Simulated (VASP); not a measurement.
## CdO: single point with r2SCAN

CdO:

```
Cd O
1.0
     0.00000    2.30497    2.30497
     2.30497    0.00000    2.30497
     2.30497    2.30497    0.00000
Cd O
1 1
Direct
  0.00000 0.00000 0.00000
  0.50000 0.50000 0.50000
```

```json
{"Program": "VASP 6.6.1", "Task": "single point", "Functional": "r2SCAN", "Potentials or basis": "VASP PAW PBE potentials, release 64 (Cd_sv_GW, O)", "Cutoff": "770 eV", "k mesh": "8 × 8 × 8", "Occupations": "fermi-dirac, width 0.02 eV", "Spin": "no spin polarisation", "Dipole correction": "no", "Further INCAR settings": "ALGO = Normal; EDIFF = 1e-06; NBANDS = 20"}
```

```
Pressure               : 10.2 GPa
Band gap on the k mesh : 0.24 eV (least direct gap 1.86 eV)
```

Levels at points of the mesh, in eV from the valence-band top:
| k point | band 11 | band 12 | band 13 | band 14 | band 15 | band 16 |
| --- | --- | --- | --- | --- | --- | --- |
| (0.00, 0.00, 0.00) | -1.63 | -1.63 | -1.63 | 0.24 | 15.26 | 18.24 |
| (0.50, 0.00, 0.00) | -3.98 | 0.00 | 0.00 | 5.10 | 8.49 | 13.04 |
| (0.50, 0.50, 0.00) | -4.74 | -2.64 | -2.64 | 4.87 | 9.55 | 12.05 |

It took 2.6 min on 1 thread of AMD EPYC 7R43 64-Core Processor (Zen 3) (shared host), peak memory 0.16 GiB.

Caveat: the cell stands under pressure; semilocal functionals underestimate gaps, and a narrow one can read as zero; the PAW data sets were made with another functional, which shifts forces and pressure a little. A k mesh can miss the band edges.
